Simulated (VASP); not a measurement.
# Mg27HO26 (a cell with a defect) in VASP: settings compared, part 2 of 2

VASP 6.6.1. The steps go on from the part before.

**3. Single point, PBE**

INCAR reads:

```
PREC     = Accurate       # precision mode
ENCUT    = 520            # plane-wave cutoff, eV
EDIFF    = 1E-6           # SCF threshold, eV
ISMEAR   = 0              # smearing method
SIGMA    = 0.01           # smearing width, eV
LREAL    = Auto         
LASPH    = True           # aspherical terms in the spheres
NELM     = 120            # most SCF steps
ALGO     = Normal         # electronic algorithm
ISIF     = 2              # what is computed and relaxed
LWAVE    = False          # write WAVECAR
LCHARG   = False          # write CHGCAR
GGA      = PE             # functional
NELECT   = 210.0        
NBANDS   = 138            # bands
GGA_COMPAT= False        
ISYM     = -1
```

KPOINTS reads:

```
explicit points
1
Reciprocal
  0.25000000   0.25000000   0.25000000 1
```

POSCAR reads:

```
Mg27HO26
1.0
    0.0000000000      6.3815718500      6.3815718500
    6.3815718500      0.0000000000      6.3815718500
    6.3815718500      6.3815718500      0.0000000000
Mg O H
27 26 1
Direct
    0.0002458758      0.0000560379     -0.0005821839
    0.0002420214      0.0000923016      0.3322733455
    0.0003016862      0.0001035331      0.6664174996
    0.0002706406      0.3329995321     -0.0006714836
    0.0007115489      0.3332666026      0.3325389871
    0.0002752721      0.3331955204      0.6662596441
    0.0002809283      0.6671702497     -0.0006348340
    0.0002647573      0.6669277690      0.3324925224
   -0.0001593994      0.6669263156      0.6661435961
    0.3331039632      0.0000817009     -0.0006708794
    0.3334496301      0.0005454460      0.3325194377
    0.3333280787      0.0000799271      0.6662730182
    0.3334255231      0.3332430618     -0.0001643688
    0.3334217690      0.3332315073      0.3325469172
    0.3258872091      0.3259984335      0.6733682919
    0.3333229149      0.6670147380     -0.0006333698
    0.3258785625      0.6741137031      0.3252875199
    0.3261224041      0.6743110380      0.6736136024
    0.6673934602      0.0000898973     -0.0006156876
    0.6671977609      0.0000609462      0.3324562654
    0.6671004619     -0.0003754468      0.6661857074
    0.6672404048      0.3331208198     -0.0006300550
    0.6744194349      0.3258749206      0.3251073527
    0.6746398273      0.3260769880      0.6734583144
    0.6671105886      0.6669192439     -0.0011225629
    0.6746493333      0.6741684140      0.3253261489
    0.6671231552      0.6669110465      0.6662099791
    0.1667001173      0.1665786499      0.1658473981
    0.1667356084      0.1665866021      0.4998728319
    0.1660197680      0.1658770260      0.8335432777
    0.1666920439      0.5006089688      0.1658520927
    0.1700703219      0.5000977341      0.4993280407
    0.1701001696      0.5000828395      0.8295222170
    0.1660381326      0.8342638178      0.1651505693
    0.1700959929      0.8302484939      0.4993593136
    0.1660449323      0.8343281528      0.8335576257
    0.5008243000      0.1665451065      0.1658592328
    0.5002706660      0.1699862161      0.4993350555
    0.5002849537      0.1699531267      0.8294999047
    0.5002539536      0.5000988982      0.1692046835
    0.5002684951      0.5000891708      0.8295017307
    0.5002603278      0.8302371530      0.1692089944
    0.5002768482      0.8302292681      0.4993546175
    0.4997408617      0.8336094847      0.8328409746
    0.8345285177      0.1658749887      0.1651324998
    0.8304438758      0.1699189320      0.4993692826
    0.8345355608      0.1658778561      0.8335675641
    0.8304389409      0.5000909206      0.1691806172
    0.8304525863      0.5001005408      0.4993723566
    0.8338512615      0.4995730845      0.8328562943
    0.8344942556      0.8342729478      0.1651809388
    0.8338160867      0.8336026191      0.4988057039
    0.8338450948      0.8335985680      0.8328543949
    0.5002288679      0.5002035621      0.4993017800
```

Potentials or basis: VASP PAW PBE potentials, release 64 (Mg, O, H).

Launch:

```console
$ cat potpaw_PBE.64/Mg/POTCAR potpaw_PBE.64/O/POTCAR potpaw_PBE.64/H/POTCAR > POTCAR
$ mpirun -np 1 vasp_std > vasp.out
```

It took 4.5 min on 1 thread of Intel Xeon 8259CL, shared host; peak memory 0.72 GiB.

The run converged. Its results:

- Free energy: -319.6348 eV
- Largest force: 0.031 eV/Å

Forces on the atoms (eV/Å):
```
Mg  -0.005 -0.003  0.003
Mg  -0.012 -0.011  0.000
Mg   0.013  0.012 -0.002
Mg  -0.010  0.000 -0.011
Mg  -0.007  0.006  0.006
Mg  -0.001  0.010 -0.012
Mg   0.011 -0.001  0.011
Mg   0.001 -0.013  0.014
Mg   0.008 -0.005 -0.007
Mg  -0.001 -0.002 -0.005
Mg  -0.002  0.001  0.004
Mg   0.006  0.002 -0.005
Mg  -0.001  0.005  0.003
Mg  -0.007 -0.002  0.002
Mg  -0.010  0.016 -0.023
Mg   0.005 -0.004  0.001
Mg  -0.012 -0.025  0.015
Mg   0.022  0.009  0.010
Mg   0.000  0.005  0.006
Mg  -0.006 -0.002  0.007
Mg   0.002 -0.001 -0.004
Mg  -0.004  0.004 -0.001
Mg  -0.024 -0.009 -0.010
Mg   0.010  0.025 -0.015
Mg   0.002 -0.005 -0.001
Mg   0.012 -0.014  0.023
Mg   0.006 -0.001  0.000
O    0.003  0.005  0.005
O   -0.003 -0.004  0.004
O    0.000  0.000  0.006
O   -0.005  0.006 -0.002
O    0.002  0.006  0.003
O   -0.004 -0.002  0.003
O    0.001  0.003 -0.001
O   -0.003  0.004 -0.002
O   -0.004  0.002 -0.001
O    0.004 -0.006 -0.004
O    0.005 -0.001  0.002
O    0.000 -0.006  0.003
O    0.003  0.005 -0.003
O   -0.004 -0.002  0.001
O    0.001  0.004 -0.004
O   -0.003  0.002 -0.005
O   -0.003  0.004  0.005
O    0.004 -0.003 -0.003
O    0.004 -0.005  0.003
O    0.001 -0.005  0.000
O    0.003  0.004 -0.004
O   -0.002 -0.004 -0.006
O    0.002 -0.006  0.001
O   -0.001  0.001 -0.002
O    0.005  0.005 -0.005
O   -0.004 -0.005 -0.004
H   -0.001  0.002 -0.001
```

Levels at points of the mesh, in eV from the Fermi level:
```
           k point  band 103  band 104  band 105  band 106  band 107  band 108
(0.25, 0.25, 0.25)     -0.34     -0.08     -0.08      5.01      6.18      6.38
```

Caveat: the cell carries a net charge on a neutralising background, which shifts energy and pressure; the cell is charged against a uniform background, so pressure and absolute levels hang on convention.

**4. Single point, HSE06**

POSCAR reads:

```
Mg27HO26
1.0
    0.0000000000      6.3815718454      6.3815718454
    6.3815718454      0.0000000000      6.3815718454
    6.3815718454      6.3815718454      0.0000000000
Mg O H
27 26 1
Direct
   -0.0011451411      0.0000351853      0.0011317402
   -0.0011334939     -0.0000596843      0.3339300552
   -0.0010530302      0.0001447684      0.6683167580
   -0.0012212104      0.3328010377      0.0011509151
   -0.0005747897      0.3335100611      0.3345124607
   -0.0011523586      0.3332913616      0.6679844625
   -0.0009253686      0.6672648510      0.0011516049
   -0.0010931331      0.6669523183      0.3342840583
   -0.0016240959      0.6667120679      0.6678006592
    0.3317221075     -0.0000725163      0.0010494498
    0.3322782921      0.0006590671      0.3344627134
    0.3319914778      0.0000146642      0.6680103083
    0.3322325149      0.3334682558      0.0016333314
    0.3321351191      0.3333222546      0.3344079015
    0.3250753634      0.3263097534      0.6741230494
    0.3320992356      0.6669095811      0.0011472585
    0.3251722093      0.6730064866      0.3274178931
    0.3260698359      0.6738116337      0.6747833339
    0.6661261877      0.0000740490      0.0012139154
    0.6656875675      0.0000662088      0.3343345854
    0.6654737683     -0.0004611628      0.6677833986
    0.6656294171      0.3332554618      0.0011052395
    0.6718368835      0.3263060803      0.3273807333
    0.6725298063      0.3272385450      0.6748608778
    0.6655564672      0.6666983938      0.0006002702
    0.6726072188      0.6738331933      0.3282498156
    0.6656575745      0.6668775981      0.6678976890
    0.1653977806      0.1665032481      0.1676529446
    0.1650451689      0.1662708051      0.5015493105
    0.1646884561      0.1658516365      0.8355106163
    0.1651207856      0.5004449087      0.1673359775
    0.1688926276      0.5002044178      0.5012854355
    0.1693739747      0.5000699134      0.8307048756
    0.1647830369      0.8343531823      0.1669735902
    0.1694133231      0.8296173756      0.5011190992
    0.1646187709      0.8341893155      0.8352791451
    0.4992916988      0.1662407559      0.1672997108
    0.4989872710      0.1700602071      0.5012549590
    0.4988571466      0.1705062058      0.8307192296
    0.4990446816      0.5001682504      0.1711463827
    0.4987758939      0.4999420414      0.8311489045
    0.4989158742      0.8296024260      0.1715880537
    0.4987860428      0.8301115157      0.5010016406
    0.4984760118      0.8338752604      0.8349604748
    0.8332359067      0.1658849003      0.1669685409
    0.8283967349      0.1705875917      0.5011611909
    0.8330028680      0.1657538511      0.8353031388
    0.8284613451      0.5000667311      0.1716273406
    0.8289269062      0.4999781529      0.5010114655
    0.8326985491      0.4996672567      0.8349864505
    0.8330923418      0.8342200765      0.1668229041
    0.8327348639      0.8339323728      0.5006952913
    0.8324304221      0.8335848604      0.8346469173
    0.4991245506      0.5000592091      0.5010888502
```

INCAR.step1 reads:

```
SYSTEM = Mg27HO26
ALGO = Normal ; EDIFF = 1E-5
ENCUT = 520 ; GGA = PE
GGA_COMPAT = .False. ; ISIF = 2
ISMEAR = -1 ; ISYM = -1
LASPH = .True. ; LCHARG = .False.
LREAL = Auto ; LWAVE = .True.
NBANDS = 138 ; NELECT = 212.0
NELM = 120 ; PREC = Accurate
SIGMA = 0.01
```

INCAR.step2 reads:

```
SYSTEM = Mg27HO26
ALGO = Normal ; EDIFF = 1E-6
ENCUT = 520 ; GGA = PE
GGA_COMPAT = .False. ; HFSCREEN = 0.2079
ISIF = 2 ; ISMEAR = -1
ISTART = 1 ; ISYM = -1
LASPH = .True. ; LCHARG = .False.
LHFCALC = .True. ; LREAL = Auto
LWAVE = .False. ; NBANDS = 138
NELECT = 212.0 ; NELM = 120
PREC = Accurate ; PRECFOCK = Fast
SIGMA = 0.01
```

KPOINTS is that of step 3.

Launch:

```console
$ cat potpaw_PBE.64/Mg/POTCAR potpaw_PBE.64/O/POTCAR potpaw_PBE.64/H/POTCAR > POTCAR
$ cp INCAR.step1 INCAR
$ mpirun -np 1 vasp_std > vasp.out
$ cp INCAR.step2 INCAR
$ mpirun -np 1 vasp_std > vasp.out
```

Wall time 24 min (1 thread of Intel Xeon 8259CL, shared host); peak memory 0.96 GiB.

Results (log left out):

```yaml
Free_energy: -363.8959 eV
Largest_force: 0.117 eV/Å
```

Forces on the atoms (eV/Å):
```
Mg   0.005  0.001  0.002
Mg  -0.006 -0.012 -0.001
Mg   0.012  0.008  0.007
Mg  -0.011 -0.004 -0.008
Mg   0.009  0.001 -0.003
Mg  -0.003  0.004 -0.005
Mg   0.012  0.004  0.005
Mg  -0.001 -0.001  0.000
Mg  -0.013 -0.003 -0.003
Mg   0.002 -0.011 -0.008
Mg   0.003  0.009  0.000
Mg   0.005 -0.002  0.003
Mg   0.002  0.006  0.008
Mg   0.008  0.008  0.008
Mg  -0.021 -0.015 -0.109
Mg   0.001 -0.004 -0.003
Mg  -0.021 -0.109 -0.019
Mg   0.114  0.017  0.014
Mg   0.008  0.006  0.013
Mg  -0.003 -0.001  0.007
Mg  -0.001 -0.011  0.003
Mg  -0.003  0.010  0.002
Mg  -0.109 -0.016 -0.018
Mg   0.012  0.115  0.019
Mg  -0.002  0.002 -0.014
Mg   0.012  0.019  0.112
Mg  -0.012 -0.007 -0.010
O    0.000 -0.004 -0.002
O   -0.007 -0.006 -0.013
O    0.010  0.009  0.024
O   -0.004 -0.013 -0.006
O    0.020 -0.006 -0.004
O    0.001 -0.002 -0.004
O    0.010  0.021  0.008
O    0.003 -0.005 -0.002
O   -0.020 -0.011 -0.011
O   -0.012 -0.004 -0.006
O   -0.005  0.021 -0.004
O   -0.002  0.002 -0.003
O   -0.005 -0.008  0.019
O    0.005  0.003 -0.017
O    0.000 -0.004  0.005
O    0.003 -0.019  0.004
O    0.012  0.008  0.009
O    0.023  0.009  0.008
O   -0.009  0.005 -0.002
O   -0.011 -0.023 -0.009
O   -0.004 -0.002  0.005
O   -0.017  0.004  0.005
O    0.007  0.012  0.008
O   -0.010 -0.012 -0.023
O    0.007  0.008  0.010
O    0.001  0.000 -0.001
H    0.003 -0.001 -0.002
```

Levels at points of the mesh, in eV from the Fermi level:
```tsv
k point	band 102	band 103	band 104	band 105	band 106	band 107	band 108	band 109	band 110	band 111
(0.25, 0.25, 0.25)	-6.85	-6.85	-6.57	-6.57	-0.24	1.33	1.58	1.58	2.44	2.85
```

Caveat: the cell carries a net charge on a neutralising background, which shifts energy and pressure; the cell is charged against a uniform background, so pressure and absolute levels hang on convention; the PAW data sets were made with another functional, which shifts forces and pressure a little.
